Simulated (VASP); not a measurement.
# Mg33O32 (a cell with a defect) in VASP: further runs, part 2 of 2

VASP 6.6.1.

## 3. Relaxation of the atoms, PBEsol

The input, INCAR:

```
PREC = Accurate
ENCUT = 520
EDIFF = 1E-6
ISMEAR = -1
SIGMA = 0.05
LREAL = Auto
LASPH = T
NELM = 80
ALGO = Normal
ISIF = 2
LWAVE = F
LCHARG = F
GGA = PS
IBRION = 2
NSW = 100
EDIFFG = -0.03
ISYM = 0
LUSENCCL = F
```

The input, KPOINTS:

```
Automatic mesh
0
Gamma
  1 1 1
  0.25 0.25 0.25
```

The input, POSCAR:

```
Mg33O32
1.0
    8.4288080000      0.0000000000      0.0000000000
    0.0000000000      8.4288080000      0.0000000000
    0.0000000000      0.0000000000      8.4288080000
O Mg
32 33
Direct
    0.2454550000      0.0018140000      0.0044490000
    0.2477700000      0.9981330000      0.5026640000
    0.2466820000      0.5034110000      0.0026370000
    0.2493460000      0.4974610000      0.5018800000
    0.7507370000      0.9982460000      0.9982720000
    0.7516080000      0.0012990000      0.5017700000
    0.7501040000      0.5008360000      0.0009400000
    0.7514320000      0.4967650000      0.5003770000
    0.0005920000      0.2487180000      0.0017000000
    0.0045070000      0.2484240000      0.5060080000
    0.9968800000      0.7500650000      0.0020550000
    0.0019080000      0.7478250000      0.5033190000
    0.5027580000      0.2536040000      0.9967370000
    0.5007220000      0.2473500000      0.5027140000
    0.5039890000      0.7495210000      0.0006490000
    0.5018090000      0.7489890000      0.5016890000
    0.9982180000      0.0024690000      0.2526300000
    0.9997510000      0.0032830000      0.7526550000
    0.0055550000      0.4993310000      0.2520150000
    0.9998930000      0.4989850000      0.7487040000
    0.5002150000      0.9962350000      0.2485970000
    0.5042270000      0.9967310000      0.7504880000
    0.4988610000      0.5003520000      0.2489460000
    0.4997770000      0.5011660000      0.7509910000
    0.2532460000      0.2506100000      0.2487570000
    0.2555310000      0.2529630000      0.7512030000
    0.2457770000      0.7495060000      0.2486650000
    0.2511890000      0.7510940000      0.7502080000
    0.7524240000      0.2479470000      0.2507560000
    0.7481990000      0.2482280000      0.7497350000
    0.7480640000      0.7514990000      0.2529530000
    0.7499790000      0.7501400000      0.7498140000
    0.0025940000      0.0031410000      0.0011760000
    0.9985000000      0.9969920000      0.4958870000
    0.0024310000      0.5009020000      0.0025790000
    0.0009820000      0.5021760000      0.4980080000
    0.5005550000      0.9984940000      0.9992050000
    0.5002960000      0.0011260000      0.4977820000
    0.5021330000      0.4995580000      0.0027160000
    0.4994510000      0.5002830000      0.4976000000
    0.2493700000      0.2480470000      0.9991260000
    0.2576460000      0.2449310000      0.4999690000
    0.2506300000      0.7446430000      0.9993600000
    0.2511750000      0.7490220000      0.5007180000
    0.7498180000      0.2556260000      0.9970620000
    0.7490500000      0.2485310000      0.5037600000
    0.7529700000      0.7541400000      0.9997480000
    0.7503310000      0.7453220000      0.5025760000
    0.2467990000      0.9967720000      0.2468650000
    0.2486120000      0.9990530000      0.7489300000
    0.2527300000      0.5004600000      0.2543370000
    0.2469240000      0.4969430000      0.7498440000
    0.7527920000      0.0008370000      0.2489850000
    0.7508260000      0.0009690000      0.7487160000
    0.7500120000      0.5031090000      0.2478910000
    0.7529870000      0.5014580000      0.7504110000
    0.0011250000      0.2458260000      0.2489910000
    0.9973020000      0.2449570000      0.7493000000
    0.9966620000      0.7504680000      0.2450490000
    0.0007810000      0.7470590000      0.7454950000
    0.4978670000      0.2498210000      0.2460190000
    0.4986570000      0.2491420000      0.7483500000
    0.5017950000      0.7492080000      0.2522370000
    0.4973260000      0.7508070000      0.7480650000
    0.3728560000      0.3732830000      0.3746340000
```

Potentials or basis: VASP PAW PBE potentials, release 64 (O, Mg).

Command:

```bash
$ cat potpaw_PBE.64/O/POTCAR potpaw_PBE.64/Mg/POTCAR > POTCAR
$ mpirun -np 1 vasp_std > vasp.out
```

Run time: 31 min. Hardware: 1 × NVIDIA H100 80GB with 1 thread of AMD EPYC 7R13 (Zen 3), shared host; peak memory 1.6 GiB.

The run converged. Its results:

| Item | Value |
| --- | --- |
| Free energy | -391.2047 eV |
| Energy gained by relaxing | 143.1 meV/atom |
| Ionic steps | 16 |
| Pressure after relaxing | 9.9 GPa |
| Largest force after relaxing | 0.018 eV/Å |
| Band gap on the k mesh | 1.27 eV |

Forces in eV/Å, atoms in the order of the input:
```
O   -0.002  0.000  0.000
O    0.000  0.010 -0.002
O    0.000 -0.005 -0.004
O   -0.007  0.002  0.001
O   -0.008  0.003  0.008
O    0.003  0.000  0.003
O    0.002 -0.003 -0.001
O    0.004  0.001  0.000
O    0.001 -0.003 -0.002
O   -0.005  0.002 -0.001
O    0.010 -0.011  0.007
O    0.000  0.002  0.003
O   -0.002 -0.002  0.001
O    0.010  0.011 -0.009
O    0.006  0.000 -0.003
O    0.000 -0.002  0.002
O   -0.002 -0.002 -0.005
O    0.008  0.008 -0.009
O   -0.003 -0.003 -0.002
O   -0.002  0.001 -0.002
O    0.001  0.002  0.000
O    0.003 -0.002  0.003
O    0.006 -0.008  0.003
O   -0.002 -0.001  0.003
O   -0.014  0.004  0.001
O   -0.003  0.002 -0.001
O    0.001 -0.004 -0.001
O   -0.004  0.002 -0.003
O    0.005  0.001  0.001
O    0.001 -0.002  0.005
O    0.006  0.001 -0.003
O   -0.006 -0.009 -0.009
Mg   0.000 -0.004 -0.002
Mg   0.002  0.005 -0.001
Mg   0.001 -0.006 -0.002
Mg  -0.001  0.003 -0.001
Mg  -0.002 -0.001  0.007
Mg  -0.003  0.007  0.000
Mg  -0.002 -0.004  0.006
Mg  -0.002  0.002 -0.003
Mg   0.003  0.002  0.002
Mg  -0.009  0.001 -0.001
Mg   0.009 -0.004  0.007
Mg   0.004  0.001 -0.004
Mg  -0.003 -0.006  0.002
Mg  -0.005  0.003  0.000
Mg   0.003 -0.005  0.000
Mg  -0.003 -0.001 -0.003
Mg   0.004  0.004  0.004
Mg   0.007  0.010 -0.007
Mg  -0.002  0.003 -0.004
Mg   0.002 -0.001 -0.005
Mg  -0.002 -0.001  0.005
Mg   0.001 -0.002  0.002
Mg  -0.007 -0.003  0.002
Mg  -0.003 -0.006 -0.002
Mg  -0.003  0.001  0.000
Mg  -0.003  0.002 -0.002
Mg   0.005 -0.002  0.004
Mg  -0.001  0.002  0.001
Mg   0.002 -0.001  0.009
Mg  -0.003  0.001 -0.003
Mg  -0.003 -0.005  0.004
Mg  -0.005  0.000 -0.001
Mg   0.013  0.005  0.001
```

Stress tensor (GPa, compression positive):
```
 9.87  0.01 -0.01
 0.01  9.99  0.00
-0.01  0.00  9.98
```

Step by step:
```
step  energy change (eV)  largest force (eV/Å)  pressure (GPa)
   1              0.0000               11.2747           10.59
   2             -7.2650                3.4684           11.70
   3             -8.1996                1.3748           10.44
   4             -9.0010                0.8061            9.90
   5             -9.0721                1.2344            9.81
   6             -9.2480                0.6584            9.86
   7             -9.2480                0.6709            9.87
   8             -9.2889                0.1842            9.96
   9             -9.2891                0.1704            9.96
  10             -9.2979                0.0648            9.94
  11             -9.2991                0.0772            9.94
  12             -9.3008                0.0634            9.94
  13             -9.3008                0.0723            9.94
  14             -9.3014                0.0329            9.95
  15             -9.3014                0.0359            9.95
  16             -9.3019                0.0180            9.95
```

Final structure:
```
O Mg
1.0
     8.42881    0.00000    0.00000
     0.00000    8.42881    0.00000
     0.00000    0.00000    8.42881
O Mg
32 33
Direct
  0.25070 0.99935 0.00002
  0.24717 0.99126 0.50346
  0.24724 0.50295 0.99240
  0.24724 0.50363 0.50366
  0.75090 0.99923 0.99962
  0.75055 0.99935 0.49981
  0.75047 0.49944 0.00016
  0.75819 0.50272 0.50330
  0.00022 0.24998 0.00008
  0.99256 0.24637 0.50335
  0.99981 0.75017 0.99973
  0.00028 0.74946 0.49990
  0.50363 0.24659 0.99189
  0.50410 0.24547 0.50469
  0.50006 0.74976 0.00004
  0.50356 0.75754 0.50326
  0.00029 0.99942 0.25056
  0.99993 0.99898 0.75071
  0.99270 0.50281 0.24710
  0.00040 0.49923 0.75035
  0.50359 0.99162 0.24687
  0.50011 0.99928 0.75028
  0.50333 0.50375 0.24665
  0.50358 0.50286 0.75801
  0.24673 0.24560 0.24574
  0.24723 0.24639 0.75837
  0.24718 0.75763 0.24701
  0.25073 0.74949 0.75041
  0.75832 0.24655 0.24694
  0.75067 0.24993 0.75025
  0.75047 0.74966 0.25051
  0.75097 0.75012 0.75071
  0.00021 0.99954 0.00009
  0.99444 0.99348 0.50076
  0.99461 0.50036 0.99450
  0.00005 0.50008 0.50080
  0.50099 0.99365 0.99403
  0.50107 0.99897 0.50080
  0.50099 0.50043 0.99960
  0.53184 0.53136 0.53172
  0.24967 0.24897 0.99958
  0.21855 0.21720 0.53256
  0.24962 0.75544 0.99433
  0.24972 0.75005 0.50088
  0.75641 0.24922 0.99414
  0.75087 0.24892 0.50079
  0.75048 0.74988 0.00003
  0.75626 0.75536 0.50080
  0.24970 0.99903 0.24943
  0.24971 0.99333 0.75625
  0.21913 0.53141 0.21874
  0.24979 0.50023 0.75076
  0.75633 0.99374 0.24951
  0.75055 0.99950 0.75024
  0.75082 0.50031 0.24957
  0.75629 0.50030 0.75598
  0.00003 0.24898 0.24954
  0.99452 0.24899 0.75615
  0.99450 0.75539 0.24954
  0.00023 0.74964 0.75032
  0.53232 0.21758 0.21766
  0.50112 0.24894 0.75071
  0.50102 0.75031 0.24945
  0.50109 0.75538 0.75601
  0.37535 0.37350 0.37528
```

Levels at points of the mesh, in eV from the valence-band top:
| k point | band 126 | band 127 | band 128 | band 129 | band 130 | band 131 | band 132 | band 133 |
| --- | --- | --- | --- | --- | --- | --- | --- | --- |
| (0.25, 0.25, 0.25) | -5.63 | -5.35 | -5.34 | 0.00 | 1.27 | 1.68 | 1.70 | 2.15 |

Caveat: the PAW data sets were made with another functional, which shifts forces and pressure a little.
